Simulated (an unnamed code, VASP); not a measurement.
**CdS in VASP and in the unnamed code**

File POSCAR:

```
CdS
1.0
    0.0000000000      2.7404104281      2.7404104281
    2.7404104281      0.0000000000      2.7404104281
    2.7404104281      2.7404104281      0.0000000000
Cd S
1 1
Direct
    0.0000000000      0.0000000000      0.0000000000
    0.5000000000      0.5000000000      0.5000000000
```

INCAR.step1

```
ALGO     = Normal         # electronic algorithm
EDIFF    = 1E-5           # SCF threshold, eV
ENCUT    = 520            # plane-wave cutoff, eV
GGA      = PE             # functional
ISIF     = 2              # what is computed and relaxed
ISMEAR   = 0              # smearing method
LASPH    = True           # aspherical terms in the spheres
LCHARG   = False          # write CHGCAR
LREAL    = False          # projectors in reciprocal space
LWAVE    = True           # write WAVECAR
NBANDS   = 16             # bands
NELM     = 60             # most SCF steps
PREC     = Accurate       # precision mode
SIGMA    = 0.01           # smearing width, eV
```

Contents of INCAR.step2:

```
ALGO     = Normal         # electronic algorithm
EDIFF    = 1E-6           # SCF threshold, eV
ENCUT    = 520            # plane-wave cutoff, eV
GGA      = PE             # functional
HFSCREEN = 0.2079         # screening, 1/A
ISIF     = 2              # what is computed and relaxed
ISMEAR   = 0              # smearing method
ISTART   = 1            
LASPH    = True           # aspherical terms in the spheres
LCHARG   = False          # write CHGCAR
LHFCALC  = True           # exact exchange
LREAL    = False          # projectors in reciprocal space
LWAVE    = False          # write WAVECAR
NBANDS   = 16             # bands
NELM     = 60             # most SCF steps
PREC     = Accurate       # precision mode
PRECFOCK = Normal       
SIGMA    = 0.01           # smearing width, eV
```

KPOINTS

```
k-points
0
Gamma
  6 6 6
```

Input for the unnamed code:

```yaml
crystal:
  lattice:
    - [0.0, 2.7404104281, 2.7404104281]
    - [2.7404104281, 0.0, 2.7404104281]
    - [2.7404104281, 2.7404104281, 0.0]
  atoms:
    - { symbol: Cd, position: [0.0, 0.0, 0.0] }
    - { symbol: S, position: [0.5, 0.5, 0.5] }
kpoints:
  mp_grid: { grid: [6, 6, 6] }
  band_path:
    path:
      - [0.0, 0.0, 0.0]
      - [0.5, 0.0, 0.5]
      - [0.625, 0.25, 0.625]
      - [0.375, 0.375, 0.75]
      - [0.5, 0.5, 0.5]
      - [0.5, 0.25, 0.75]
      - [0.0, 0.143229, -0.270833]
      - [0.0, 0.5, 0.5]
    npoints: 1
hamiltonian:
  xc: hse06
scf:
  occupations: { method: fixed }
  n_extra_bands: 4
output:
  forces: true
  stress: true
  eigenvalues: true
```

Change from the starting cell: hydrostatic strain +0.5%.

Alike in both runs: task single point; functional HSE06; k mesh 6 × 6 × 6; no spin polarisation.

|  | VASP | unnamed code |
| --- | --- | --- |
| version | VASP 6.6.1 | unnamed code |
| potentials or method | VASP PAW PBE potentials, release 64 (Cd, S) | plane waves, PAW |
| plane-wave cutoff (eV) | 520 | 420 |
| occupations | gaussian, width 0.01 eV | fixed |
| valence electrons in the cell | 18 | 26 |

|  | VASP | unnamed code | unnamed code less VASP |
| --- | --- | --- | --- |
| gap on the k mesh at the Fermi level (eV) | 1.22 | 1.24 | +0.016 |
| pressure (GPa) | -0.8 | -1.2 | -0.35 |

VASP's potentials hold 18 valence electrons a cell and the unnamed code's 26, so a difference there can come from the potentials and not from the codes. The unnamed code's warnings: stress exchange threshold loose, stress scf threshold loose.

Time and hardware:

|  | VASP | unnamed code |
| --- | --- | --- |
| wall time | not given | 50 s |
| run on | 1 core | 2 threads |
| processor | Intel Xeon Platinum 8488C (Sapphire Rapids) | Arm Neoverse V2 |
| launch command | `mpirun -np 1 vasp_std > vasp.out` | `dft run input.yaml --threads 2 --pin off --max-ram 2211MiB --backend cpu --events-out ev --progress --plain --runs-dir out` |

Each time is that of a single run on a shared host, so it is rough. A run may also have computed things that aren't shown. The unnamed code was a development build.
